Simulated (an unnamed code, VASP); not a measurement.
SnSe2 in VASP and in the unnamed code

```
Sn Se
1.0
    -2.81440    2.81440    5.51128
     2.81440   -2.81440    5.51128
     2.81440    2.81440   -5.51128
Sn Se
2 4
Direct
  0.75000 0.25000 0.50000
  0.00000 0.00000 0.00000
  0.51938 0.01938 0.50000
  0.76938 0.76938 0.00000
  0.23062 0.23062 0.00000
  0.98062 0.48062 0.50000
```

Alike in both runs: task single point; functional r2SCAN; k mesh 6 × 6 × 6; no spin polarisation.

```csv
,VASP,unnamed code
version,VASP 6.6.1,unnamed code
potentials or method,"VASP PAW PBE potentials, release 64 (Sn_d, Se)","plane waves, PAW"
plane-wave cutoff (eV),520,500
occupations,"gaussian, width 0.01 eV",fixed
valence electrons in the cell,52,92
```

The unnamed code gave:

| Item | Value |
| --- | --- |
| gap on the k mesh at the Fermi level (eV) | 0.52 |
| pressure (GPa) | 0.0 |
| rms of the force components (eV/Å) | 0.001 |

Question: Which values does VASP return?

Answer: gap on the k mesh at the Fermi level (eV): 0.52; pressure (GPa): 0.0; rms of the force components (eV/Å): 0.005.

VASP's potentials were made for PBE, not for r2SCAN. Atom by atom the forces differ by 0.004 eV/Å (rms over components). VASP's potentials hold 52 valence electrons a cell and the unnamed code's 92, so a difference there can come from the potentials and not from the codes.

Run times:

|  | VASP | unnamed code |
| --- | --- | --- |
| wall time | not given | 29 s |
| run on | 1 core | 2 threads |
| processor | Intel Xeon 8259CL | Arm Neoverse V1 |
| launch command | `mpirun -np 1 vasp_std > vasp.out` | `dft run input.yaml --threads 2 --pin off --max-ram 3686MiB --backend cpu --events-out ev --progress --plain --runs-dir out` |

Each time is that of a single run on a shared host, so it is rough. A time includes anything else that the run computed. The unnamed code was a development build.
